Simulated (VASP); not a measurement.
NaCdCl3:

```
CELL_PARAMETERS angstrom
5.16730 0.00000 0.00000
0.00000 5.16730 0.00000
0.00000 0.00000 5.16730
ATOMIC_POSITIONS crystal
Na 0.00000 0.00000 0.00000
Cd 0.50000 0.50000 0.50000
Cl 0.50000 0.50000 0.00000
Cl 0.50000 0.00000 0.50000
Cl 0.00000 0.50000 0.50000
```

Base run:

```yaml
Program: VASP 6.6.1
Functional: PBE
Potentials_or_basis: VASP PAW PBE potentials, release 64 (Na_pv, Cd, Cl)
Cutoff: 500 eV
k_mesh: 4 × 4 × 4
Occupations: gaussian, width 0.01 eV
Spin: no spin polarisation
```

Its results: band gap on the k mesh 1.88 eV (least direct gap 2.69 eV); pressure 1.1 GPa.

Question: The run is repeated on the same cell with these changes: functional from PBE to PBE-based screened hybrid with 40 % exact exchange; cutoff from 500 eV to 400 eV; k mesh from 4 × 4 × 4 to 2 × 2 × 2. What comes out?

Answer: Band gap on the k mesh 3.14 eV (least direct gap 3.97 eV); pressure 0.3 GPa.

Several settings changed at once.

Caveats: some runs use coarse meshes; the PAW data sets were made with another functional, which shifts forces and pressure a little (at least some runs).

A k mesh can miss the band edges.

Time and hardware: of two timed runs behind this (inputs of 5 atoms), the shorter took 38 s of wall time and the longer 3.9 min, on one MPI rank of Intel Xeon (Emerald Rapids) or Intel Xeon 8481C. Among them: PBE single point, 38 s. Launch command: `mpirun -np 1 vasp_std > vasp.out`. The hosts were shared with other jobs, which can slow a run.
